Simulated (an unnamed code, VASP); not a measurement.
## AgI: VASP beside the unnamed code

POSCAR

```
AgI
1.0
    0.0000000000      3.2885749246      3.2885749246
    3.2885749246      0.0000000000      3.2885749246
    3.2885749246      3.2885749246      0.0000000000
Ag I
1 1
Direct
    0.0000000000      0.0000000000      0.0000000000
    0.2500000000      0.2500000000      0.2500000000
```

INCAR.step1

```
ALGO = Normal ; EDIFF = 1E-5
ENCUT = 400 ; GGA = PE
GGA_COMPAT = F ; ISIF = 2
ISMEAR = 0 ; LASPH = T
LCHARG = F ; LREAL = F
LWAVE = T ; NBANDS = 16
NELM = 120 ; PREC = Accurate
SIGMA = 0.01
```

Contents of INCAR.step2:

```
AEXX = 0.3 ; ALGO = Normal
EDIFF = 1E-6 ; ENCUT = 400
GGA = PE ; GGA_COMPAT = F
ISIF = 2 ; ISMEAR = 0
ISTART = 1 ; LASPH = T
LCHARG = F ; LHFCALC = T
LREAL = F ; LWAVE = F
NBANDS = 16 ; NELM = 120
PREC = Accurate ; PRECFOCK = Normal
SIGMA = 0.01
```

KPOINTS

```
k-points
0
Gamma
  4 4 4
```

Input for the unnamed code:

```yaml
crystal:
  lattice:
    - [0.0, 3.2885749246, 3.2885749246]
    - [3.2885749246, 0.0, 3.2885749246]
    - [3.2885749246, 3.2885749246, 0.0]
  atoms:
    - { symbol: Ag, position: [0.0, 0.0, 0.0] }
    - { symbol: I, position: [0.25, 0.25, 0.25] }
kpoints:
  mp_grid: { grid: [4, 4, 4] }
hamiltonian:
  xc: { exchange: pbe, correlation: pbe, exx: { coeff: 0.3 } }
scf:
  occupations: { method: fixed }
  n_extra_bands: 4
output:
  forces: true
  stress: true
  eigenvalues: true
```

Alike in both runs: task single point; functional PBE-based global hybrid with a share of 0.3 of exact exchange; k mesh 4 × 4 × 4; no spin polarisation.

|  | VASP | unnamed code |
| --- | --- | --- |
| version | VASP 6.6.1 | unnamed code |
| potentials or method | VASP PAW PBE potentials, release 64 (Ag, I) | plane waves |
| plane-wave cutoff (eV) | 400 | 420 |
| occupations | gaussian, width 0.01 eV | fixed |
| valence electrons in the cell | 18 | 36 |

The unnamed code gave:

| Quantity | Value |
| --- | --- |
| gap on the k mesh at the Fermi level (eV) | 3.56 |
| pressure (GPa) | 0.5 |

Q: What did VASP give for the same quantities?

A: gap on the k mesh at the Fermi level (eV): 3.57; pressure (GPa): 0.2.

VASP's potentials were made for PBE, not for PBE-based global hybrid. VASP's potentials hold 18 valence electrons a cell and the unnamed code's 36, so a difference there can come from the potentials and not from the codes. The unnamed code's warnings: stress exchange threshold loose, stress scf threshold loose.

Spin-orbit coupling is off throughout.

Cost of the runs:

- unnamed code: 16 s of wall time on 4 threads of an Arm Neoverse N1, started by `dft run input.yaml --threads 4 --pin off --max-ram 3686MiB --backend cpu --events-out ev --progress --plain --runs-dir out`.

Each time is that of a single run on a shared host, so it is rough. A time includes anything else that the run computed. The unnamed code was a development build. These times show the scale of the cost.
